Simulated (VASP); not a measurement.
Runs of VASP 6.6.1 on PbSe. The structure is that of space group R-3m (No. 166), or close to it. The cells are those of the table. 

| level | cell | gap on the mesh (eV) | pressure (GPa) |
| --- | --- | --- | --- |
| r2SCAN | a = 4.306 Å, angles 63.7°, 2 atoms | 0.30 | -1.8 |
| r2SCAN | a = 4.322 Å, angles 62.7°, 2 atoms | 0.38 | (a) |
| r2SCAN | a = 4.435 Å, angles 56.4°, 2 atoms | none | 2.1 |
| PBE | a = 4.435 Å, angles 56.4°, 2 atoms | none | (b) |

Alike in all rows: task single point; potentials or basis VASP PAW PBE potentials, release 64 (Pb_d, Se); no spin polarisation; k mesh 8 × 8 × 8; cutoff (eV) 520; smearing fermi-dirac 0.02 eV.

**Question.** Estimate the missing entries.

**Answer.** (a) -1.4; (b) 3.0.

Caveats: spin-orbit coupling is left out, which moves the levels of the heavy elements; the PAW data sets were made with another functional, which shifts forces and pressure a little (at least some runs); semilocal functionals underestimate gaps, and a narrow one can read as zero (at least some runs); the cell stands under pressure (at least some runs).

A k mesh can miss the band edges, and the runs leave out spin-orbit coupling on Pb, Se.

A gap of «none» marks levels without a gap at the run's occupations.

Wall time of the runs with 2 atoms in the input: PBE single point, 50 s; r2SCAN single point (3 runs), 1.7 to 3.1 min each. They ran on one MPI rank of Intel Xeon Platinum 8488C (Sapphire Rapids). Launch command: `mpirun -np 1 vasp_std > vasp.out`. This isn't a like-for-like benchmark. The hosts were shared, so the times are rough.
